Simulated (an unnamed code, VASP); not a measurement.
**Al8CN8O: VASP beside the unnamed code**

File INCAR:

```
SYSTEM = Al8CN8O
  ALGO = Normal
  DIPOL = 0.5 0.5 0.283
  EDIFF = 1E-6
  ENCUT = 520
  GGA = PE
  IDIPOL = 3
  ISIF = 2
  ISMEAR = 0
  IVDW = 12
  LASPH = .TRUE.
  LCHARG = .FALSE.
  LDIPOL = .TRUE.
  LREAL = Auto
  LWAVE = .FALSE.
  NBANDS = 52
  NELM = 60
  PREC = Accurate
  SIGMA = 0.05
```

KPOINTS

```
k-points
0
G
  5 6 1
  0 0 0
```

File POSCAR:

```
Al8CN8O
1.0
    6.2178778036      0.0000000000      0.0000000000
    0.0000000000      4.9778061990      0.0000000000
    0.0000000000      0.0000000000     22.5112415694
Al N O C
8 8 1 1
Direct
    0.0000000000      0.9984444692      0.1776889999
    0.5000000000      0.9984444692      0.1776889999
    0.2500000000      0.4984444692      0.2175567856
    0.7500000000      0.4984444692      0.2175567856
    0.2500000000      0.9927115318      0.3022344925
    0.7500000000      0.9927115318      0.3022344925
    0.0000000000      0.4640676857      0.3273535400
    0.5000000000      0.4640676857      0.3273535400
    0.0000000000      0.6165555308      0.1776889999
    0.5000000000      0.6165555308      0.1776889999
    0.2500000000      0.1165555308      0.2175567856
    0.7500000000      0.1165555308      0.2175567856
    0.2500000000      0.6144481549      0.3009744962
    0.7500000000      0.6144481549      0.3009744962
    0.0000000000      0.1109285716      0.3358873630
    0.5000000000      0.1109285716      0.3358873630
    0.2500000000      0.6109285716      0.4647118879
    0.2500000000      0.6109285716      0.5157974754
```

Input for the unnamed code:

```yaml
crystal:
  lattice:
    - [6.2178778036, 0.0, 0.0]
    - [0.0, 4.977806199, 0.0]
    - [0.0, 0.0, 22.5112415694]
  atoms:
    - { symbol: Al, position: [0.0, 0.9984444692, 0.1776889999] }
    - { symbol: Al, position: [0.5, 0.9984444692, 0.1776889999] }
    - { symbol: "N", position: [0.0, 0.6165555308, 0.1776889999] }
    - { symbol: "N", position: [0.5, 0.6165555308, 0.1776889999] }
    - { symbol: Al, position: [0.25, 0.4984444692, 0.2175567856] }
    - { symbol: Al, position: [0.75, 0.4984444692, 0.2175567856] }
    - { symbol: "N", position: [0.25, 0.1165555308, 0.2175567856] }
    - { symbol: "N", position: [0.75, 0.1165555308, 0.2175567856] }
    - { symbol: Al, position: [0.25, 0.9927115318, 0.3022344925] }
    - { symbol: Al, position: [0.75, 0.9927115318, 0.3022344925] }
    - { symbol: "N", position: [0.25, 0.6144481549, 0.3009744962] }
    - { symbol: "N", position: [0.75, 0.6144481549, 0.3009744962] }
    - { symbol: Al, position: [0.0, 0.4640676857, 0.32735354] }
    - { symbol: Al, position: [0.5, 0.4640676857, 0.32735354] }
    - { symbol: "N", position: [0.0, 0.1109285716, 0.335887363] }
    - { symbol: "N", position: [0.5, 0.1109285716, 0.335887363] }
    - { symbol: O, position: [0.25, 0.6109285716, 0.4647118879] }
    - { symbol: C, position: [0.25, 0.6109285716, 0.5157974754] }
basis:
  ecutwfc: 420
kpoints:
  mp_grid: { grid: [5, 6, 1] }
hamiltonian:
  xc: pbe
  pseudopotentials: { kind: paw, paw: { folder: soft_1 } }
  dispersion: d3bj
scf:
  occupations: { method: gaussian, width: 0.05 }
output:
  forces: true
  eigenvalues: true
efield:
  axis: 3
  dipole_correction: true
  ramp_width: 0.04
```

Alike in both runs: task single point; functional PBE; dispersion D3(BJ); k mesh 5 × 6 × 1; occupations gaussian, width 0.05 eV; no spin polarisation.

|  | VASP | unnamed code |
| --- | --- | --- |
| version | VASP 6.6.1 | unnamed code |
| potentials or method | VASP PAW PBE potentials, release 64 (Al, N, O, C) | scalar-relativistic, plane waves, PAW |
| plane-wave cutoff (eV) | 520 | 420 |
| valence electrons in the cell | 74 | 74 |

|  | VASP | unnamed code | unnamed code less VASP |
| --- | --- | --- | --- |
| gap on the k mesh at the Fermi level (eV) | 1.45 | 1.45 | +0.008 |
| least direct gap on the mesh (eV) | 1.46 | 1.46 | +0.005 |
| rms of the force components (eV/Å) | 0.717 | 0.761 | +0.0435 |

Noted on VASP's run: the standard files for N, O and F lose accuracy on very short bonds.

How long it took:

- unnamed code: 32 s of wall time on 1 thread of an AMD EPYC 9R45 (Zen 5), started by `dft run input.yaml --threads 1 --pin off --max-ram 3072MiB --backend cpu --events-out ev --progress --plain --runs-dir out`.

Each run was timed once on a host shared with other jobs, which can slow it. A time includes anything else that the run computed. The unnamed code was a development build.
